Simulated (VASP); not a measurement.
# Mg2GeN3 (P4mm) in VASP: single point with PBE

Aim: the single point of Mg2GeN3 with PBE.

Everything below comes from runs of VASP 6.6.1. Logs are shortened: lines on timing, memory, paths and dates and some standing lists are left out, and cuts for length are marked.

### 1 The cell of the first run

The structure is tetragonal, space group P4mm (No. 99). Conventional cell: a = 3.166 Å, b = 3.166 Å, c = 7.428 Å, α = 90.00°, β = 90.00°, γ = 90.00°. Within 2.8 Å of Mg (site symmetry 4mm) lie 5 N at 2.09 to 2.56 Å. Within 2.8 Å of Mg (site symmetry 4mm) lie 4 N at 2.06 Å and 1 Ge at 2.76 Å. Within 3.2 Å of Ge (site symmetry 4mm) lie 4 N at 2.31 Å and 5 Mg at 2.76 to 2.99 Å and 4 Ge at 3.17 Å. Within 2.7 Å of N (site symmetry 2mm) lie 4 Mg at 2.06 to 2.09 Å and 4 N at 2.24 Å. N (site symmetry 4mm) has 4 Ge at 2.31 Å and 5 Mg at 2.56 to 3.13 Å and 4 N at 3.17 Å within 3.2 Å.

The cell was generated, and may not be a known phase.

### 2 Single point, PBE

File INCAR:

```
ALGO = Normal
EDIFF = 1E-6
ENCUT = 600
GGA = PE
GGA_COMPAT = False
ISIF = 2
ISMEAR = 0
LASPH = True
LCHARG = False
LREAL = False
LWAVE = False
NBANDS = 26
NELM = 120
PREC = Accurate
SIGMA = 0.2
```

File KPOINTS:

```
k-points
0
Gamma
  5 5 3
```

File POSCAR:

```
Mg2GeN3
1.0
    3.1662026180      0.0000000000      0.0000000000
    0.0000000000      3.1662026180      0.0000000000
    0.0000000000      0.0000000000      7.4284387649
Mg Ge N
2 1 3
Direct
    0.5000000000      0.5000000000      0.8136582867
    0.0000000000      0.0000000000      0.1755490021
    0.0000000000      0.0000000000      0.5465061948
    0.5000000000      0.0000000000      0.9974331304
    0.0000000000      0.5000000000      0.9974331304
    0.5000000000      0.5000000000      0.4694222557
```

Potentials or basis: VASP PAW PBE potentials, release 64 (Mg, Ge_d, N).

On the command line:

```
$ cat potpaw_PBE.64/Mg/POTCAR potpaw_PBE.64/Ge_d/POTCAR potpaw_PBE.64/N/POTCAR > POTCAR
$ mpirun -np 1 vasp_std > vasp.out
```

OUTCAR:

```text
EDIFF = 1E-6
   ENCUT = 600
   GGA = PE
   ISIF = 2
   ISMEAR = 0
   LASPH = True
   LREAL = False
   NELM = 120
   PREC = Accurate

 ion  position               nearest neighbor table
   1  0.500  0.500  0.814-   4 2.09   5 2.09   4 2.09   5 2.09   6 2.56   3 2.99   3 2.99   3 2.99
                             3 2.99   2 3.50   2 3.50   2 3.50   2 3.50
   2  0.000  0.000  0.176-   4 2.06   5 2.06   5 2.06   4 2.06   3 2.76   1 3.50   1 3.50   1 3.50
                             1 3.50
   3  0.000  0.000  0.547-   6 2.31   6 2.31   6 2.31   6 2.31   2 2.76   1 2.99   1 2.99   1 2.99
                             1 2.99
   4  0.500  0.000  0.997-   2 2.06   2 2.06   1 2.09   1 2.09
   5  0.000  0.500  0.997-   2 2.06   2 2.06   1 2.09   1 2.09
   6  0.500  0.500  0.469-   3 2.31   3 2.31   3 2.31   3 2.31   1 2.56

  LATTYP: Found a simple tetragonal cell.
 ALAT       =     3.1662026180
 C/A-ratio  =     2.3461665791

  Lattice vectors:

 A1 = (   3.1662026180,   0.0000000000,   0.0000000000)
 A2 = (   0.0000000000,   3.1662026180,   0.0000000000)
 A3 = (   0.0000000000,   0.0000000000,   7.4284387649)

Analysis of symmetry for initial positions (statically):
=====================================================================
 Subroutine PRICEL returns:
 Original cell was already a primitive cell.

 Routine SETGRP: Setting up the symmetry group for a
 simple tetragonal supercell.

 Subroutine GETGRP returns: Found  8 space group operations
 (whereof  8 operations were pure point group operations)
 out of a pool of 16 trial point group operations.

The static configuration has the point symmetry C_4v.

Analysis of symmetry for dynamics (positions and initial velocities):
=====================================================================
 Subroutine PRICEL returns:
 Original cell was already a primitive cell.

 Routine SETGRP: Setting up the symmetry group for a
 simple tetragonal supercell.

 Subroutine GETGRP returns: Found  8 space group operations
 (whereof  8 operations were pure point group operations)
 out of a pool of 16 trial point group operations.

The dynamic configuration has the point symmetry C_4v.

 Subroutine INISYM returns: Found  8 space group operations
 (whereof  8 operations are pure point group operations),
 and found     1 'primitive' translations

----------------------------------------------------------------------------------------

                                     Primitive cell

  volume of cell :      74.4689

  direct lattice vectors                    reciprocal lattice vectors
     3.166202618  0.000000000  0.000000000     0.315835757  0.000000000  0.000000000
     0.000000000  3.166202618  0.000000000     0.000000000  0.315835757  0.000000000
     0.000000000  0.000000000  7.428438765     0.000000000  0.000000000  0.134617789

  length of vectors
     3.166202618  3.166202618  7.428438765     0.315835757  0.315835757  0.134617789

  position of ions in fractional coordinates (direct lattice)
     0.500000000  0.500000000  0.813658287
     0.000000000  0.000000000  0.175549002
     0.000000000  0.000000000  0.546506195
     0.500000000  0.000000000  0.997433130
     0.000000000  0.500000000  0.997433130
     0.500000000  0.500000000  0.469422256

  ion indices of the primitive-cell ions
   primitive index   ion index
                 1           1
                 2           2
                 3           3
                 4           4
                 5           5
                 6           6

----------------------------------------------------------------------------------------

 KPOINTS: k-points

Automatic generation of k-mesh.
 Grid dimensions read from file:
 generate k-points for:    5    5    3

 Generating k-lattice:

  Cartesian coordinates                     Fractional coordinates (reciprocal lattice)
     0.063167151  0.000000000  0.000000000     0.200000000  0.000000000  0.000000000
     0.000000000  0.063167151  0.000000000     0.000000000  0.200000000  0.000000000
     0.000000000  0.000000000  0.044872596     0.000000000  0.000000000  0.333333333

  Length of vectors
     0.063167151  0.063167151  0.044872596

  Shift w.r.t. Gamma in fractional coordinates (k-lattice)
     0.000000000  0.000000000  0.000000000

 Subroutine IBZKPT returns following result:
 ===========================================

 Found     12 irreducible k-points:

 Following reciprocal coordinates:
            Coordinates               Weight
  0.000000  0.000000  0.000000      1.000000
  0.200000  0.000000  0.000000      4.000000
  0.400000  0.000000  0.000000      4.000000
  0.200000  0.200000  0.000000      4.000000
  0.400000  0.200000  0.000000      8.000000
  0.400000  0.400000  0.000000      4.000000
  0.000000  0.000000  0.333333      2.000000
  0.200000  0.000000  0.333333      8.000000
  0.400000  0.000000  0.333333      8.000000
  0.200000  0.200000  0.333333      8.000000
  0.400000  0.200000  0.333333     16.000000
  0.400000  0.400000  0.333333      8.000000
   k-points           NKPTS =     12   k-points in BZ     NKDIM =     12   number of bands    NBANDS=     26
   number of dos      NEDOS =    301   number of ions     NIONS =      6
   total plane-waves  NPLWV =  47040
   dimension x,y,z NGX =    28 NGY =   28 NGZ =   60
   dimension x,y,z NGXF=    56 NGYF=   56 NGZF=  120
   ions per type =               2   1   3
   NGX,Y,Z   is equivalent  to a cutoff of  14.70, 14.70, 13.43 a.u.
   NGXF,Y,Z  is equivalent  to a cutoff of  29.40, 29.40, 26.86 a.u.
 SYSTEM =  unknown system
   PREC   = accura    normal or accurate (medium, high low for compatibility)
   ISTART =      0    job   : 0-new  1-cont  2-samecut
   ICHARG =      2    charge: 1-file 2-atom 10-const
   ISPIN  =      1    spin polarized calculation?
   LNONCOLLINEAR =      F non collinear calculations
   LSORBIT =      F    spin-orbit coupling
   LASPH  =      T    aspherical Exc in radial PAW
   ENCUT  =  600.0 eV  44.10 Ry    6.64 a.u.   6.32  6.32 14.84*2*pi/ulx,y,z
   NELM   =    120;   NELMIN=  2; NELMDL= -5     # of ELM steps
   EDIFF  = 0.1E-05   stopping-criterion for ELM
   LREAL  =      F    real-space projection
   EDIFFG = 0.1E-04   stopping-criterion for IOM
   NSW    =      0    number of steps for IOM
   IBRION =     -1    ionic relax: 0-MD 1-quasi-New 2-CG
   NFREE  =      0    steps in history (QN), initial steepest desc. (CG)
   ISIF   =      2    stress and relaxation
   ISYM   =      2    0-nonsym 1-usesym 2-fastsym
   POTIM  = 0.5000    time-step for ionic-motion
   TEBEG  =    0.0;   TEEND  =   0.0 temperature during run
   PSTRESS=    0.0 pullay stress
   NELECT =      33.0000    total number of electrons
   NUPDOWN=      -1.0000    fix difference up-down
   EMIN   =  10.00;   EMAX   =-10.00  energy-range for DOS
   EFERMI =   0.00;   METHOD = LEGACY
   ISMEAR =     0;   SIGMA  =   0.20  broadening in eV -4-tet -1-fermi 0-gaus
   EFERMI_NEDOS =   21; number of points for ismear=-14 and -15
   IALGO  =     38    algorithm
   IMIX   =      4    mixing-type and parameters
     AMIX     =   0.40;   BMIX     =  1.00
     AMIX_MAG =   1.60;   BMIX_MAG =  1.00
  volume/ion in A,a.u.               =      12.41        83.76
  Fermi-wavevector in a.u.,A,eV,Ry     =   1.248115  2.358595 21.195023  1.557790
  Thomas-Fermi vector in A             =   2.382216
   LORBIT       =      0    0 simple, 1 ext, 2 COOP (PROOUT), +10 PAW based schemes
   GGA     = PE    functional components
   LHFCALC =     F    Hartree Fock is set to
   AEXX    =    0.0000 exact exchange contribution
   IVDW    =     0    specifies the selected vdW correction
   LEPSILON=     F    determine dielectric tensor
   LRPA    =     F    only Hartree local field effects (RPA)
 non-spin polarized calculation
 Gauss-broadening in eV      SIGMA  =   0.20
  energy-cutoff  :      600.00
  volume of cell :       74.47
 maximum number of plane-waves:      2504
 NGX is ok and might be reduce to    28

 number of electron      32.9999999 magnetization

 Free energy of the ion-electron system (eV)
  ---------------------------------------------------
  ext. energy  EPLUGINS =         0.00000000
  ---------------------------------------------------
  free energy    TOTEN  =       -28.43325574 eV

  energy without entropy =      -28.38028403  energy(sigma->0) =      -28.40676988

 E-fermi :   4.6254     XC(G=0): -10.5553

 val. band max:        4.5939384395   @ k =   0.4000   0.0000   0.3333
 cond. band min:       4.6527353626   @ k =   0.4000   0.4000   0.0000
 fundamental gap:      0.0587969231
 Fermi energy:         4.6254444905

 k-point     1 :       0.0000    0.0000    0.0000
  band No.  band energies     occupation
      1     -20.2782      2.00000
      2     -20.2171      2.00000
      3     -20.2171      2.00000
      4     -20.1918      2.00000
      5     -20.1918      2.00000
      6     -11.5367      2.00000
[... 18 lines left out ...]
     25      14.5896      0.00000
     26      15.4561      0.00000

 k-point     2 :       0.2000    0.0000    0.0000
  band No.  band energies     occupation
      1     -20.2660      2.00000
      2     -20.2255      2.00000
      3     -20.2079      2.00000
      4     -20.1990      2.00000
      5     -20.1909      2.00000
      6     -11.1234      2.00000
[... 18 lines left out ...]
     25      14.4378      0.00000
     26      14.5807      0.00000

 k-point     3 :       0.4000    0.0000    0.0000
  band No.  band energies     occupation
      1     -20.2516      2.00000
      2     -20.2389      2.00000
      3     -20.2116      2.00000
      4     -20.1896      2.00000
      5     -20.1870      2.00000
      6      -9.9448      2.00000
[... 224 lines left out ...]
 k-point    11 :       0.4000    0.2000    0.3333
  band No.  band energies     occupation
      1     -20.2540      2.00000
      2     -20.2324      2.00000
      3     -20.2099      2.00000
      4     -20.1965      2.00000
      5     -20.1854      2.00000
      6      -9.6057      2.00000
[... 18 lines left out ...]
     25      13.0952      0.00000
     26      15.0559      0.00000

 k-point    12 :       0.4000    0.4000    0.3333
  band No.  band energies     occupation
      1     -20.2776      2.00000
      2     -20.2078      2.00000
      3     -20.2075      2.00000
      4     -20.2040      2.00000
      5     -20.1804      2.00000
      6      -8.8101      2.00000
[... 18 lines left out ...]
     25      12.2209      0.00000
     26      13.8903      0.00000

------------------------ aborting loop because EDIFF is reached ----------------------------------------

  FORCE on cell =-STRESS in cart. coord.  units (eV):
  Direction    XX          YY          ZZ          XY          YZ          ZX
  --------------------------------------------------------------------------------------
  -------------------------------------------------------------------------------------
  Total       -0.0471994     -0.0471994      0.1058158      0.0000000      0.0000000      0.0000000
  in kB       -1.0154825     -1.0154825      2.2765960      0.0000000      0.0000000      0.0000000
  external PRESSURE =       0.0818770 kB  Pullay stress =       0.0000000 kB

 VOLUME and BASIS-vectors are now :
 -----------------------------------------------------------------------------
  energy-cutoff  :      600.00
  volume of cell :       74.47
      direct lattice vectors                 reciprocal lattice vectors
     3.166202618  0.000000000  0.000000000     0.315835757  0.000000000  0.000000000
     0.000000000  3.166202618  0.000000000     0.000000000  0.315835757  0.000000000
     0.000000000  0.000000000  7.428438765     0.000000000  0.000000000  0.134617789

 POSITION                                       TOTAL-FORCE (eV/Angst)
 -----------------------------------------------------------------------------------
      1.58310      1.58310      6.04421         0.000000     -0.000000     -0.002413
      0.00000      0.00000      1.30406         0.000000     -0.000000      0.051865
      0.00000      0.00000      4.05969        -0.000000      0.000000      0.016002
      1.58310      0.00000      7.40937         0.000000     -0.000000     -0.052805
      0.00000      1.58310      7.40937         0.000000     -0.000000     -0.052805
      1.58310      1.58310      3.48707         0.000000     -0.000000      0.040156
 -----------------------------------------------------------------------------------
    total drift:                               -0.000000      0.000000     -0.000175

  FREE ENERGIE OF THE ION-ELECTRON SYSTEM (eV)
  ---------------------------------------------------
  free  energy   TOTEN  =       -28.4332557390 eV

  energy  without entropy=      -28.3802840274  energy(sigma->0) =      -28.40676988
```

Run time: 63 s. Hardware: 1 thread of Intel Xeon 8481C, shared host; peak memory 0.21 GiB.

Results:

```
Free energy            : -28.4333 eV
Pressure               : 0.0 GPa
Largest force          : 0.053 eV/Å
Band gap on the k mesh : zero (an odd number of electrons rules out a gap without spin polarisation)
```

Forces in eV/Å, atoms in the order of the input:
```
Mg   0.000  0.000 -0.002
Mg   0.000  0.000  0.052
Ge   0.000  0.000  0.016
N    0.000  0.000 -0.053
N    0.000  0.000 -0.053
N    0.000  0.000  0.040
```

Levels at points of the mesh, in eV from the Fermi level:
```csv
k point,band 14,band 15,band 16,band 17,band 18,band 19
"(0.00, 0.00, 0.00)",-2.52,-2.52,-0.31,0.18,2.54,2.54
```

Caveat: the k points lie up to 0.40 Å⁻¹ apart, too coarse for converged energies and pressures of a metal; an odd number of electrons without spin polarisation forces a metal; a magnetic or distorted state may lie lower.

The gap in the log of VASP goes by the Fermi energy; the results here count the filled bands.